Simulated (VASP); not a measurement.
Here is a VASP 6.6.1 calculation.

File INCAR:

```
SYSTEM = MnS
  PREC = Accurate
  ENCUT = 520
  EDIFF = 1E-6
  ISMEAR = -1
  SIGMA = 0.05
  LREAL = .False.
  LASPH = .True.
  NELM = 100
  ALGO = Normal
  ISIF = 2
  LWAVE = .False.
  LCHARG = .False.
  GGA = PE
  NBANDS = 27
```

Contents of KPOINTS:

```
regular mesh
0
Gamma
  8 8 5
  0 0 0
```

The input POSCAR:

```
MnS
1.0
    3.9760000000      0.0000000000      0.0000000000
   -1.9880000000      3.4433170100      0.0000000000
    0.0000000000      0.0000000000      6.4320000000
Mn S
2 2
Direct
    0.3333333300      0.6666666700      0.0000000000
    0.6666666700      0.3333333300      0.5000000000
    0.3333333300      0.6666666700      0.3850000000
    0.6666666700      0.3333333300      0.8850000000
```

Potentials or basis: VASP PAW PBE potentials, release 64 (Mn_pv, S).

Command:

```sh
$ cat potpaw_PBE.64/Mn_pv/POTCAR potpaw_PBE.64/S/POTCAR > POTCAR
$ mpirun -np 1 vasp_std > vasp.out
```

Question: Estimate the largest force.

Answer: 0.190 eV/Å.

Question: Estimate the band gap on the k mesh.

Answer: Zero (band 19 reaches 4.30 eV, above the bottom of band 20 at 3.63 eV).

Stress tensor (GPa, compression positive):
```
-20.58   0.00   0.00
  0.00 -20.58   0.00
  0.00   0.00 -19.24
```

Caveat: the run has no spin polarisation; semilocal functionals often make such compounds metallic where correlation or magnetic order opens a gap, which also shifts bond lengths. With open d or f shells a metallic result of PBE can be an artefact of self-interaction; +U or a hybrid may open a gap.

Run time: the PBE single point behind this (4 atoms in its input) needed 1.7 min (wall time) on one MPI rank of virtual AMD Turin. The host was shared with other jobs, which can slow a run.
